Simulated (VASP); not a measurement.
# Co (P6_3/mmc) in VASP: single point with PBEsol

Aim: the single point of Co with PBEsol.

All numbers are computed with VASP 6.6.1; they aren't measurements. Logs are shortened: lines on timing, memory, paths and dates and some standing lists are left out, and cuts for length are marked.

### 1 The cell of the first run

Symmetry: P6_3/mmc, No. 194, hexagonal system. Conventional cell: a = 2.535 Å, b = 2.535 Å, c = 4.100 Å, α = 90.00°, β = 90.00°, γ = 120.00°. Within 3.3 Å of Co (site symmetry -6m2) lie 12 Co at 2.52 to 2.53 Å.

### 2 Single point, PBEsol, collinear spin, ferromagnetic start (11.41 Å³/atom)

Contents of INCAR:

```
  PREC = Accurate
  ENCUT = 690
  EDIFF = 1E-6
  ISMEAR = 0
  SIGMA = 0.1
  LREAL = F
  LASPH = T
  NELM = 200
  ALGO = Normal
  ISIF = 2
  LWAVE = F
  LCHARG = F
  ISPIN = 2
  MAGMOM = 1.8 1.8
  LORBIT = 11
  LMAXMIX = 4
  GGA = PS
  NBANDS = 28
  GGA_COMPAT = F
```

Contents of KPOINTS:

```
Automatic mesh
0
Gamma
  18 18 10
```

Contents of POSCAR:

```
Co
1.0
    2.5348333078      0.0000000000      0.0000000000
   -1.2674166539      2.1952300389      0.0000000000
    0.0000000000      0.0000000000      4.1003709201
Co
2
Direct
    0.3333333333      0.6666666667      0.2500000000
    0.6666666667      0.3333333333      0.7500000000
```

Potentials or basis: VASP PAW PBE potentials, release 64 (Co_sv).

On the command line:

```
cat potpaw_PBE.64/Co_sv/POTCAR > POTCAR
mpirun -np 1 vasp_std > vasp.out
```

OUTCAR:

```text
PREC = Accurate
   ENCUT = 690
   EDIFF = 1E-6
   ISMEAR = 0
   LREAL = F
   LASPH = T
   NELM = 200
   ISIF = 2
   ISPIN = 2
   LORBIT = 11
   GGA = PS

 ion  position               nearest neighbor table
   1  0.333  0.667  0.250-   2 2.52   2 2.52   2 2.52   2 2.52   2 2.52   2 2.52
   2  0.667  0.333  0.750-   1 2.52   1 2.52   1 2.52   1 2.52   1 2.52   1 2.52

  LATTYP: Found a hexagonal cell.
 ALAT       =     2.5348333078
 C/A-ratio  =     1.6176096896

  Lattice vectors:

 A1 = (   2.5348333078,   0.0000000000,   0.0000000000)
 A2 = (  -1.2674166539,   2.1952300389,   0.0000000000)
 A3 = (   0.0000000000,   0.0000000000,   4.1003709201)

Analysis of symmetry for initial positions (statically):
=====================================================================
 Subroutine PRICEL returns:
 Original cell was already a primitive cell.

 Routine SETGRP: Setting up the symmetry group for a
 hexagonal supercell.

 Subroutine GETGRP returns: Found 24 space group operations
 (whereof 12 operations were pure point group operations)
 out of a pool of 24 trial point group operations.

The static configuration has the point symmetry D_3d.
 The point group associated with its full space group is D_6h.

Analysis of symmetry for dynamics (positions and initial velocities):
=====================================================================
 Subroutine PRICEL returns:
 Original cell was already a primitive cell.

 Routine SETGRP: Setting up the symmetry group for a
 hexagonal supercell.

 Subroutine GETGRP returns: Found 24 space group operations
 (whereof 12 operations were pure point group operations)
 out of a pool of 24 trial point group operations.

The dynamic configuration has the point symmetry D_3d.
 The point group associated with its full space group is D_6h.

Analysis of structural, dynamic, and magnetic symmetry:
=====================================================================
 Subroutine PRICEL returns:
 Original cell was already a primitive cell.

 Routine SETGRP: Setting up the symmetry group for a
 hexagonal supercell.

 Subroutine GETGRP returns: Found 24 space group operations
 (whereof 12 operations were pure point group operations)
 out of a pool of 24 trial point group operations.

The overall configuration has the point symmetry D_3d.
 The point group associated with its full space group is D_6h.

 Subroutine INISYM returns: Found 24 space group operations
 (whereof 12 operations are pure point group operations),
 and found     1 'primitive' translations

----------------------------------------------------------------------------------------

                                     Primitive cell

  volume of cell :      22.8167

  direct lattice vectors                    reciprocal lattice vectors
     2.534833308  0.000000000  0.000000000     0.394503259  0.227766563  0.000000000
    -1.267416654  2.195230039  0.000000000     0.000000000  0.455533125  0.000000000
     0.000000000  0.000000000  4.100370920     0.000000000  0.000000000  0.243880376

  length of vectors
     2.534833308  2.534833308  4.100370920     0.455533125  0.455533125  0.243880376

  position of ions in fractional coordinates (direct lattice)
     0.333333333  0.666666667  0.250000000
     0.666666667  0.333333333  0.750000000

  ion indices of the primitive-cell ions
   primitive index   ion index
                 1           1
                 2           2

----------------------------------------------------------------------------------------

 KPOINTS: Automatic mesh

Automatic generation of k-mesh.
 Grid dimensions read from file:
 generate k-points for:   18   18   10

 Generating k-lattice:

  Cartesian coordinates                     Fractional coordinates (reciprocal lattice)
     0.021916848  0.012653698  0.000000000     0.055555556  0.000000000  0.000000000
     0.000000000  0.025307396  0.000000000     0.000000000  0.055555556  0.000000000
     0.000000000  0.000000000  0.024388038     0.000000000  0.000000000  0.100000000

  Length of vectors
     0.025307396  0.025307396  0.024388038

  Shift w.r.t. Gamma in fractional coordinates (k-lattice)
     0.000000000  0.000000000  0.000000000

 Subroutine IBZKPT returns following result:
 ===========================================

 Found    222 irreducible k-points:

 Following reciprocal coordinates:
            Coordinates               Weight
  0.000000  0.000000  0.000000      1.000000
  0.055556 -0.000000  0.000000      6.000000
  0.111111 -0.000000  0.000000      6.000000
  0.166667  0.000000  0.000000      6.000000
  0.222222  0.000000  0.000000      6.000000
  0.277778 -0.000000  0.000000      6.000000
[... 16 lines left out ...]
  0.333333  0.111111  0.000000     12.000000
  0.388889  0.111111  0.000000     12.000000
 [... further k-points ...]
   k-points           NKPTS =    222   k-points in BZ     NKDIM =    222   number of bands    NBANDS=     28
   number of dos      NEDOS =    301   number of ions     NIONS =      2
   total plane-waves  NPLWV =  20736
   dimension x,y,z NGX =    24 NGY =   24 NGZ =   36
   dimension x,y,z NGXF=    48 NGYF=   48 NGZF=   72
   ions per type =               2
   NGX,Y,Z   is equivalent  to a cutoff of  15.74, 15.74, 14.60 a.u.
   NGXF,Y,Z  is equivalent  to a cutoff of  31.48, 31.48, 29.19 a.u.
 SYSTEM =  unknown system
   PREC   = accura    normal or accurate (medium, high low for compatibility)
   ISTART =      0    job   : 0-new  1-cont  2-samecut
   ICHARG =      2    charge: 1-file 2-atom 10-const
   ISPIN  =      2    spin polarized calculation?
   LNONCOLLINEAR =      F non collinear calculations
   LSORBIT =      F    spin-orbit coupling
   LASPH  =      T    aspherical Exc in radial PAW
   ENCUT  =  690.0 eV  50.71 Ry    7.12 a.u.   5.43  5.43  8.78*2*pi/ulx,y,z
   NELM   =    200;   NELMIN=  2; NELMDL= -5     # of ELM steps
   EDIFF  = 0.1E-05   stopping-criterion for ELM
   LREAL  =      F    real-space projection
   EDIFFG = 0.1E-04   stopping-criterion for IOM
   NSW    =      0    number of steps for IOM
   IBRION =     -1    ionic relax: 0-MD 1-quasi-New 2-CG
   NFREE  =      0    steps in history (QN), initial steepest desc. (CG)
   ISIF   =      2    stress and relaxation
   ISYM   =      2    0-nonsym 1-usesym 2-fastsym
   POTIM  = 0.5000    time-step for ionic-motion
   TEBEG  =    0.0;   TEEND  =   0.0 temperature during run
   PSTRESS=    0.0 pullay stress
   NELECT =      34.0000    total number of electrons
   NUPDOWN=      -1.0000    fix difference up-down
   EMIN   =  10.00;   EMAX   =-10.00  energy-range for DOS
   EFERMI =   0.00;   METHOD = LEGACY
   ISMEAR =     0;   SIGMA  =   0.10  broadening in eV -4-tet -1-fermi 0-gaus
   EFERMI_NEDOS =   21; number of points for ismear=-14 and -15
   IALGO  =     38    algorithm
   IMIX   =      4    mixing-type and parameters
     AMIX     =   0.40;   BMIX     =  1.00
     AMIX_MAG =   1.60;   BMIX_MAG =  1.00
  volume/ion in A,a.u.               =      11.41        76.99
  Fermi-wavevector in a.u.,A,eV,Ry     =   1.869894  3.533587 47.572809  3.496503
  Thomas-Fermi vector in A             =   2.915831
   LORBIT       =     11    0 simple, 1 ext, 2 COOP (PROOUT), +10 PAW based schemes
   GGA     = PS    functional components
   LHFCALC =     F    Hartree Fock is set to
   AEXX    =    0.0000 exact exchange contribution
   IVDW    =     0    specifies the selected vdW correction
   LEPSILON=     F    determine dielectric tensor
   LRPA    =     F    only Hartree local field effects (RPA)
 spin polarized calculation
 Gauss-broadening in eV      SIGMA  =   0.10
  energy-cutoff  :      690.00
  volume of cell :       22.82
 maximum number of plane-waves:       966
 NGX is ok and might be reduce to    24

 number of electron      33.9999986 magnetization       3.2495715

 Free energy of the ion-electron system (eV)
  ---------------------------------------------------
  ext. energy  EPLUGINS =         0.00000000
  ---------------------------------------------------
  free energy    TOTEN  =       -15.50293012 eV

  energy without entropy =      -15.49364416  energy(sigma->0) =      -15.49828714

 E-fermi :  11.0700     XC(G=0): -13.7814

 val. band max:       11.0680511415   @ k =   0.2222   0.0556   0.3000
 cond. band min:      11.0794869454   @ k =   0.0556   0.0556   0.2000
 fundamental gap:      0.0114358039
 Fermi energy:        11.0699704463

 spin component 1

 k-point     1 :       0.0000    0.0000    0.0000
  band No.  band energies     occupation
      1     -84.6809      1.00000
      2     -84.6351      1.00000
      3     -48.1833      1.00000
      4     -47.9484      1.00000
      5     -47.9484      1.00000
      6     -47.9074      1.00000
[... 20 lines left out ...]
     27      35.8328      0.00000
     28      35.8328      0.00000

 k-point     2 :       0.0556   -0.0000    0.0000
  band No.  band energies     occupation
      1     -84.6798      1.00000
      2     -84.6345      1.00000
      3     -48.1806      1.00000
      4     -47.9543      1.00000
      5     -47.9503      1.00000
      6     -47.9140      1.00000
[... 20 lines left out ...]
     27      37.1284      0.00000
     28      37.7126      0.00000

 k-point     3 :       0.1111   -0.0000    0.0000
  band No.  band energies     occupation
      1     -84.6765      1.00000
      2     -84.6330      1.00000
      3     -48.1728      1.00000
      4     -47.9709      1.00000
      5     -47.9558      1.00000
      6     -47.9315      1.00000
[... 616 lines left out ...]
      3     -48.1180      1.00000
      4     -48.0813      1.00000
      5     -48.0806      1.00000
      6     -48.0116      1.00000
[... 20 lines left out ...]
     27      32.9153      0.00000
     28      35.0129      0.00000

 k-point    24 :       0.3889    0.1111    0.0000
  band No.  band energies     occupation
      1     -84.6375      1.00000
      2     -84.6224      1.00000
      3     -48.1341      1.00000
      4     -48.0935      1.00000
      5     -48.0651      1.00000
      6     -48.0191      1.00000
[... 20 lines left out ...]
     27      32.5539      0.00000
     28      34.8329      0.00000

 [... further k-points ...]

 spin component 2

 k-point     1 :       0.0000    0.0000    0.0000
  band No.  band energies     occupation
      1     -82.6212      1.00000
      2     -82.5718      1.00000
      3     -46.1858      1.00000
      4     -45.9383      1.00000
      5     -45.9383      1.00000
      6     -45.8941      1.00000
[... 20 lines left out ...]
     27      36.1837      0.00000
     28      36.1837      0.00000

 k-point     2 :       0.0556   -0.0000    0.0000
  band No.  band energies     occupation
      1     -82.6199      1.00000
      2     -82.5712      1.00000
      3     -46.1828      1.00000
      4     -45.9447      1.00000
      5     -45.9404      1.00000
      6     -45.9013      1.00000
[... 20 lines left out ...]
     27      37.4830      0.00000
     28      37.9743      0.00000

 k-point     3 :       0.1111   -0.0000    0.0000
  band No.  band energies     occupation
      1     -82.6163      1.00000
      2     -82.5696      1.00000
      3     -46.1743      1.00000
      4     -45.9630      1.00000
      5     -45.9464      1.00000
      6     -45.9204      1.00000
[... 616 lines left out ...]
      3     -46.1241      1.00000
      4     -46.0838      1.00000
      5     -46.0729      1.00000
      6     -46.0071      1.00000
[... 20 lines left out ...]
     27      33.2531      0.00000
     28      35.3777      0.00000

 k-point    24 :       0.3889    0.1111    0.0000
  band No.  band energies     occupation
      1     -82.5744      1.00000
      2     -82.5582      1.00000
      3     -46.1418      1.00000
      4     -46.0971      1.00000
      5     -46.0560      1.00000
      6     -46.0154      1.00000
[... 20 lines left out ...]
     27      32.8826      0.00000
     28      35.2061      0.00000

 [... further k-points ...]

------------------------ aborting loop because EDIFF is reached ----------------------------------------

  FORCE on cell =-STRESS in cart. coord.  units (eV):
  Direction    XX          YY          ZZ          XY          YZ          ZX
  --------------------------------------------------------------------------------------
  -------------------------------------------------------------------------------------
  Total       -2.8720943     -2.8720943     -2.8585164     -0.0000000      0.0000000      0.0000000
  in kB     -201.6771502   -201.6771502   -200.7237147     -0.0000000      0.0000000      0.0000000
  external PRESSURE =    -201.3593383 kB  Pullay stress =       0.0000000 kB

 VOLUME and BASIS-vectors are now :
 -----------------------------------------------------------------------------
  energy-cutoff  :      690.00
  volume of cell :       22.82
      direct lattice vectors                 reciprocal lattice vectors
     2.534833308  0.000000000  0.000000000     0.394503259  0.227766563  0.000000000
    -1.267416654  2.195230039  0.000000000     0.000000000  0.455533125  0.000000000
     0.000000000  0.000000000  4.100370920     0.000000000  0.000000000  0.243880376

 POSITION                                       TOTAL-FORCE (eV/Angst)
 -----------------------------------------------------------------------------------
     -0.00000      1.46349      1.02509         0.000000     -0.000000      0.000000
      1.26742      0.73174      3.07528        -0.000000      0.000000      0.000000
 -----------------------------------------------------------------------------------
    total drift:                                0.000000     -0.000000      0.000000

  FREE ENERGIE OF THE ION-ELECTRON SYSTEM (eV)
  ---------------------------------------------------
  free  energy   TOTEN  =       -15.5029301204 eV

  energy  without entropy=      -15.4936441591  energy(sigma->0) =      -15.49828714

 total charge

# of ion       s       p       d       tot
------------------------------------------
    1        2.237   6.107   6.674  15.018
    2        2.237   6.107   6.674  15.018
--------------------------------------------------
tot          4.474  12.215  13.347  30.036

 magnetization (x)

# of ion       s       p       d       tot
------------------------------------------
    1       -0.005  -0.014   1.715   1.696
    2       -0.005  -0.014   1.715   1.696
--------------------------------------------------
tot         -0.010  -0.029   3.430   3.391
```

Wall time 3.3 min (1 thread of Intel Xeon Platinum 8488C (Sapphire Rapids), shared host); peak memory 0.38 GiB.

What came out:

```
Free energy                                           : -15.5029 eV
Pressure                                              : -20.1 GPa
Net moment                                            : 3.25 μB per cell
Site moments                                          : Co +1.70 μB
Valence electrons inside the program's atomic spheres : Co 15.02
```

Caveat: the cell stands under tension; the PAW data sets were made with another functional, which shifts forces and pressure a little.
